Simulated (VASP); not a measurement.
# W (Fm-3m) in VASP: further runs

W is run at these levels: PBEsol; tasks: single point.

Everything below comes from runs of VASP 6.6.1. Logs are shortened: lines on timing, memory, paths and dates and some standing lists are left out, and cuts for length are marked.

## (1) The cell of the first run

It takes space group Fm-3m (No. 225, cubic). Conventional cell: a = 3.992 Å, b = 3.992 Å, c = 3.992 Å, α = 90.00°, β = 90.00°, γ = 90.00°. Within 3.7 Å of W (site symmetry m-3m) lie 12 W at 2.82 Å.

This isn't the form of W at room conditions, which is bcc.

## (2) Single point, PBEsol

The input, INCAR:

```
ALGO = Normal
EDIFF = 1E-6
ENCUT = 500
GGA = PS
GGA_COMPAT = False
ISIF = 2
ISMEAR = 0
LASPH = True
LCHARG = False
LREAL = False
LWAVE = False
NBANDS = 13
NELM = 120
PREC = Accurate
SIGMA = 0.1
```

The input, KPOINTS:

```
k-points
0
Gamma
  8 8 8
```

The input, POSCAR:

```
W
1.0
    0.0000000000      1.9958246225      1.9958246225
    1.9958246225      0.0000000000      1.9958246225
    1.9958246225      1.9958246225      0.0000000000
W
1
Direct
    0.0000000000      0.0000000000      0.0000000000
```

Potentials or basis: VASP PAW PBE potentials, release 64 (W_sv).

Launch:

```sh
cat potpaw_PBE.64/W_sv/POTCAR > POTCAR
mpirun -np 1 vasp_std > vasp.out
```

OUTCAR:

```text
EDIFF = 1E-6
   ENCUT = 500
   GGA = PS
   ISIF = 2
   ISMEAR = 0
   LASPH = True
   LREAL = False
   NELM = 120
   PREC = Accurate

 ion  position               nearest neighbor table
   1  0.000  0.000  0.000-

  LATTYP: Found a face centered cubic cell.
 ALAT       =     3.9916492450

  Lattice vectors:

 A1 = (   0.0000000000,   1.9958246225,   1.9958246225)
 A2 = (   1.9958246225,   0.0000000000,   1.9958246225)
 A3 = (   1.9958246225,   1.9958246225,   0.0000000000)

Analysis of symmetry for initial positions (statically):
=====================================================================
 Subroutine PRICEL returns:
 Original cell was already a primitive cell.

 Routine SETGRP: Setting up the symmetry group for a
 face centered cubic supercell.

 Subroutine GETGRP returns: Found 48 space group operations
 (whereof 48 operations were pure point group operations)
 out of a pool of 48 trial point group operations.

The static configuration has the point symmetry O_h .

Analysis of symmetry for dynamics (positions and initial velocities):
=====================================================================
 Subroutine PRICEL returns:
 Original cell was already a primitive cell.

 Routine SETGRP: Setting up the symmetry group for a
 face centered cubic supercell.

 Subroutine GETGRP returns: Found 48 space group operations
 (whereof 48 operations were pure point group operations)
 out of a pool of 48 trial point group operations.

The dynamic configuration has the point symmetry O_h .

 Subroutine INISYM returns: Found 48 space group operations
 (whereof 48 operations are pure point group operations),
 and found     1 'primitive' translations

----------------------------------------------------------------------------------------

                                     Primitive cell

  volume of cell :      15.9000

  direct lattice vectors                    reciprocal lattice vectors
     0.000000000  1.995824623  1.995824623    -0.250523014  0.250523014  0.250523014
     1.995824623  0.000000000  1.995824623     0.250523014 -0.250523014  0.250523014
     1.995824623  1.995824623  0.000000000     0.250523014  0.250523014 -0.250523014

  length of vectors
     2.822522249  2.822522249  2.822522249     0.433918589  0.433918589  0.433918589

  position of ions in fractional coordinates (direct lattice)
     0.000000000  0.000000000  0.000000000

  ion indices of the primitive-cell ions
   primitive index   ion index
                 1           1

[... 83 lines left out ...]
   NUPDOWN=      -1.0000    fix difference up-down
   EMIN   =  10.00;   EMAX   =-10.00  energy-range for DOS
   EFERMI =   0.00;   METHOD = LEGACY
   ISMEAR =     0;   SIGMA  =   0.10  broadening in eV -4-tet -1-fermi 0-gaus
   EFERMI_NEDOS =   21; number of points for ismear=-14 and -15
   IALGO  =     38    algorithm
   IMIX   =      4    mixing-type and parameters
     AMIX     =   0.40;   BMIX     =  1.00
     AMIX_MAG =   1.60;   BMIX_MAG =  1.00
  volume/ion in A,a.u.               =      15.90       107.30
  Fermi-wavevector in a.u.,A,eV,Ry     =   1.569104  2.965177 33.498743  2.462088
  Thomas-Fermi vector in A             =   2.671036
   LORBIT       =      0    0 simple, 1 ext, 2 COOP (PROOUT), +10 PAW based schemes
   GGA     = PS    functional components
   LHFCALC =     F    Hartree Fock is set to
   AEXX    =    0.0000 exact exchange contribution
   IVDW    =     0    specifies the selected vdW correction
   LEPSILON=     F    determine dielectric tensor
   LRPA    =     F    only Hartree local field effects (RPA)
 non-spin polarized calculation
 Gauss-broadening in eV      SIGMA  =   0.10
  energy-cutoff  :      500.00
  volume of cell :       15.90
 maximum number of plane-waves:       415
 NGX is ok and might be reduce to    24

 number of electron      14.0000000 magnetization

 Free energy of the ion-electron system (eV)
  ---------------------------------------------------
  ext. energy  EPLUGINS =         0.00000000
  ---------------------------------------------------
  free energy    TOTEN  =       -13.32161117 eV

  energy without entropy =      -13.31255406  energy(sigma->0) =      -13.31708261

 E-fermi :  10.6660     XC(G=0): -13.7370

 val. band max:       10.6369867631   @ k =   0.2500   0.1250   0.0000
 cond. band min:      10.6730824104   @ k =  -0.3750   0.3750   0.0000
 fundamental gap:      0.0360956473
 Fermi energy:        10.6660071036

 k-point     1 :       0.0000    0.0000    0.0000
  band No.  band energies     occupation
      1     -62.8360      2.00000
      2     -26.4176      2.00000
      3     -26.4176      2.00000
      4     -26.4176      2.00000
      5       1.5868      2.00000
      6      10.1432      2.00000
      7      10.1432      2.00000
      8      10.1432      2.00000
      9      13.4051      0.00000
     10      13.4051      0.00000
     11      23.6177      0.00000
     12      28.9668      0.00000
     13      28.9668      0.00000
[... 354 lines left out ...]
  band No.  band energies     occupation
      1     -62.6926      2.00000
      2     -27.5245      2.00000
      3     -26.9305      2.00000
      4     -26.6969      2.00000
      5       6.6106      2.00000
      6       8.0736      2.00000
      7       9.8578      2.00000
      8      11.4519      0.00000
      9      15.4639      0.00000
     10      18.9181      0.00000
     11      20.3114      0.00000
     12      26.7016      0.00000
     13      28.2421      0.00000

 [... further k-points ...]

------------------------ aborting loop because EDIFF is reached ----------------------------------------

  FORCE on cell =-STRESS in cart. coord.  units (eV):
  Direction    XX          YY          ZZ          XY          YZ          ZX
  --------------------------------------------------------------------------------------
  -------------------------------------------------------------------------------------
  Total        0.2691385      0.2691385      0.2691385      0.0000000      0.0000000     -0.0000000
  in kB       27.1199714     27.1199714     27.1199714      0.0000000      0.0000000     -0.0000000
  external PRESSURE =      27.1199714 kB  Pullay stress =       0.0000000 kB

 VOLUME and BASIS-vectors are now :
 -----------------------------------------------------------------------------
  energy-cutoff  :      500.00
  volume of cell :       15.90
      direct lattice vectors                 reciprocal lattice vectors
     0.000000000  1.995824623  1.995824623    -0.250523014  0.250523014  0.250523014
     1.995824623  0.000000000  1.995824623     0.250523014 -0.250523014  0.250523014
     1.995824623  1.995824623  0.000000000     0.250523014  0.250523014 -0.250523014

 POSITION                                       TOTAL-FORCE (eV/Angst)
 -----------------------------------------------------------------------------------
      0.00000      0.00000      0.00000         0.000000      0.000000      0.000000
 -----------------------------------------------------------------------------------
    total drift:                               -0.000000      0.000000      0.000000

  FREE ENERGIE OF THE ION-ELECTRON SYSTEM (eV)
  ---------------------------------------------------
  free  energy   TOTEN  =       -13.3216111653 eV

  energy  without entropy=      -13.3125540561  energy(sigma->0) =      -13.31708261
```

OSZICAR:

```text
N       E                     dE             d eps       ncg     rms          rms(c)
DAV:   1     0.826619573182E+02    0.82662E+02   -0.73395E+03   754   0.120E+03
DAV:   2    -0.124584269001E+02   -0.95120E+02   -0.90963E+02   829   0.308E+02
DAV:   3    -0.139814850958E+02   -0.15231E+01   -0.15121E+01   854   0.385E+01
DAV:   4    -0.139878896284E+02   -0.64045E-02   -0.64042E-02   809   0.272E+00
DAV:   5    -0.139879435085E+02   -0.53880E-04   -0.53880E-04   854   0.235E-01    0.209E+01
DAV:   6    -0.134686921365E+02    0.51925E+00   -0.42724E-01   814   0.852E+00    0.831E+00
DAV:   7    -0.133269531671E+02    0.14174E+00   -0.22007E-01   824   0.577E+00    0.550E-01
DAV:   8    -0.133217473134E+02    0.52059E-02   -0.39532E-03   764   0.840E-01    0.844E-02
DAV:   9    -0.133216059766E+02    0.14134E-03   -0.10961E-04   839   0.117E-01    0.385E-02
DAV:  10    -0.133216108819E+02   -0.49053E-05   -0.48931E-06   809   0.276E-02    0.610E-03
DAV:  11    -0.133216111653E+02   -0.28341E-06   -0.20143E-07   417   0.496E-03
   1 F= -.13321611E+02 E0= -.13317083E+02  d E =-.905711E-02
```

Wall time 4.9 s (1 thread of Intel Xeon (Emerald Rapids), shared host); peak memory 0.14 GiB.

Results:

```yaml
Free_energy: -13.3216 eV
Pressure: 2.7 GPa
Band_gap_on_the_k_mesh: zero (bands 7 and 8 overlap by 3.86 eV)
```

Levels at points of the mesh, in eV from the Fermi level:
| k point | band 4 | band 5 | band 6 | band 7 | band 8 | band 9 | band 10 | band 11 |
| --- | --- | --- | --- | --- | --- | --- | --- | --- |
| (0.00, 0.00, 0.00) | -37.08 | -9.08 | -0.52 | -0.52 | -0.52 | 2.74 | 2.74 | 12.95 |
| (0.50, 0.00, 0.00) | -37.25 | -5.70 | -0.77 | -0.77 | 0.84 | 5.35 | 5.35 | 10.84 |
| (0.50, 0.50, 0.00) | -37.55 | -5.63 | -4.64 | 3.34 | 5.31 | 6.13 | 6.13 | 12.10 |

Caveat: the PAW data sets were made with another functional, which shifts forces and pressure a little; spin-orbit coupling is left out, which moves the levels of the heavy elements.

## (3) Single point, PBEsol

This run uses another cell than the first one, of 15.98 Å³/atom.

The input, INCAR:

```
SYSTEM = W
  PREC = Accurate
  ENCUT = 500
  EDIFF = 1E-6
  ISMEAR = 0
  SIGMA = 0.1
  LREAL = .False.
  LASPH = .True.
  NELM = 120
  ALGO = Normal
  ISIF = 2
  LWAVE = .False.
  LCHARG = .False.
  GGA = PS
  NBANDS = 13
  GGA_COMPAT = .False.
```

The input, KPOINTS:

```
regular mesh
0
Gamma
  18 18 18
  0 0 0
```

The input, POSCAR:

```
W
1.0
    0.0000000000      1.9989885217      1.9989885217
    1.9989885217      0.0000000000      1.9989885217
    1.9989885217      1.9989885217      0.0000000000
W
1
Direct
    0.0000000000      0.0000000000      0.0000000000
```

Potentials or basis: VASP PAW PBE potentials, release 64 (W_sv).

Launch:

```sh
cat potpaw_PBE.64/W_sv/POTCAR > POTCAR
mpirun -np 1 vasp_std > vasp.out
```

OUTCAR:

```text
SYSTEM = W
   PREC = Accurate
   ENCUT = 500
   EDIFF = 1E-6
   ISMEAR = 0
   LREAL = .False.
   LASPH = .True.
   NELM = 120
   ISIF = 2
   GGA = PS

 ion  position               nearest neighbor table
   1  0.000  0.000  0.000-

  LATTYP: Found a face centered cubic cell.
 ALAT       =     3.9979770434

  Lattice vectors:

 A1 = (   0.0000000000,   1.9989885217,   1.9989885217)
 A2 = (   1.9989885217,   0.0000000000,   1.9989885217)
 A3 = (   1.9989885217,   1.9989885217,   0.0000000000)

Analysis of symmetry for initial positions (statically):
=====================================================================
 Subroutine PRICEL returns:
 Original cell was already a primitive cell.

 Routine SETGRP: Setting up the symmetry group for a
 face centered cubic supercell.

 Subroutine GETGRP returns: Found 48 space group operations
 (whereof 48 operations were pure point group operations)
 out of a pool of 48 trial point group operations.

[... 167 lines left out ...]

 k-point     1 :       0.0000    0.0000    0.0000
  band No.  band energies     occupation
      1     -62.8901      2.00000
      2     -26.4801      2.00000
      3     -26.4801      2.00000
      4     -26.4801      2.00000
      5       1.5439      2.00000
      6      10.0939      2.00000
      7      10.0939      2.00000
      8      10.0939      2.00000
      9      13.3329      0.00000
     10      13.3329      0.00000
     11      23.5506      0.00000
     12      28.8654      0.00000
     13      28.8654      0.00000
[... 354 lines left out ...]
  band No.  band energies     occupation
      1     -62.8311      2.00000
      2     -27.1013      2.00000
      3     -26.6028      2.00000
      4     -26.5466      2.00000
      5       3.8147      2.00000
      6       8.9791      2.00000
      7      10.5149      1.97718
      8      10.6675      1.09428
      9      12.8233      0.00000
     10      13.8993      0.00000
     11      24.2408      0.00000
     12      27.8250      0.00000
     13      32.0871      0.00000

 [... further k-points ...]

------------------------ aborting loop because EDIFF is reached ----------------------------------------

  FORCE on cell =-STRESS in cart. coord.  units (eV):
  Direction    XX          YY          ZZ          XY          YZ          ZX
  --------------------------------------------------------------------------------------
  -------------------------------------------------------------------------------------
  Total        0.0666794      0.0666794      0.0666794      0.0000000     -0.0000000      0.0000000
  in kB        6.6871534      6.6871534      6.6871534      0.0000000     -0.0000000      0.0000000
  external PRESSURE =       6.6871534 kB  Pullay stress =       0.0000000 kB

 VOLUME and BASIS-vectors are now :
 -----------------------------------------------------------------------------
  energy-cutoff  :      500.00
  volume of cell :       15.98
      direct lattice vectors                 reciprocal lattice vectors
     0.000000000  1.998988522  1.998988522    -0.250126499  0.250126499  0.250126499
     1.998988522  0.000000000  1.998988522     0.250126499 -0.250126499  0.250126499
     1.998988522  1.998988522  0.000000000     0.250126499  0.250126499 -0.250126499

 POSITION                                       TOTAL-FORCE (eV/Angst)
 -----------------------------------------------------------------------------------
      0.00000      0.00000      0.00000         0.000000     -0.000000     -0.000000
 -----------------------------------------------------------------------------------
    total drift:                               -0.000000      0.000000     -0.000000

  FREE ENERGIE OF THE ION-ELECTRON SYSTEM (eV)
  ---------------------------------------------------
  free  energy   TOTEN  =       -13.3131549895 eV

  energy  without entropy=      -13.3066577827  energy(sigma->0) =      -13.30990639
```

OSZICAR:

```text
N       E                     dE             d eps       ncg     rms          rms(c)
DAV:   1     0.804987376360E+02    0.80499E+02   -0.73277E+03  5107   0.119E+03
DAV:   2    -0.123651697992E+02   -0.92864E+02   -0.89172E+02  5615   0.307E+02
DAV:   3    -0.139722250599E+02   -0.16071E+01   -0.15985E+01  5605   0.391E+01
DAV:   4    -0.139787737582E+02   -0.65487E-02   -0.65484E-02  5675   0.276E+00
DAV:   5    -0.139788296034E+02   -0.55845E-04   -0.55844E-04  5800   0.241E-01    0.207E+01
DAV:   6    -0.134529758288E+02    0.52585E+00   -0.43302E-01  5395   0.862E+00    0.819E+00
DAV:   7    -0.133182636457E+02    0.13471E+00   -0.20812E-01  5675   0.560E+00    0.488E-01
DAV:   8    -0.133131824953E+02    0.50812E-02   -0.41344E-03  5125   0.851E-01    0.595E-02
DAV:   9    -0.133131511088E+02    0.31387E-04   -0.71874E-05  6368   0.950E-02    0.378E-02
DAV:  10    -0.133131546904E+02   -0.35816E-05   -0.47684E-06  5380   0.278E-02    0.661E-03
DAV:  11    -0.133131549895E+02   -0.29909E-06   -0.87203E-08  2955   0.324E-03
   1 F= -.13313155E+02 E0= -.13309906E+02  d E =-.649721E-02
```

It took 31 s on 1 thread of Intel Xeon 8481C, shared host; peak memory 0.17 GiB.

What came out:

| Item | Value |
| --- | --- |
| Free energy | -13.3132 eV |
| Pressure | 0.7 GPa |
| Band gap on the k mesh | zero (bands 7 and 8 overlap by 3.82 eV) |

Caveat: the PAW data sets were made with another functional, which shifts forces and pressure a little; spin-orbit coupling is left out, which moves the levels of the heavy elements.

The gap in the log of VASP goes by the Fermi energy; the results here count the filled bands.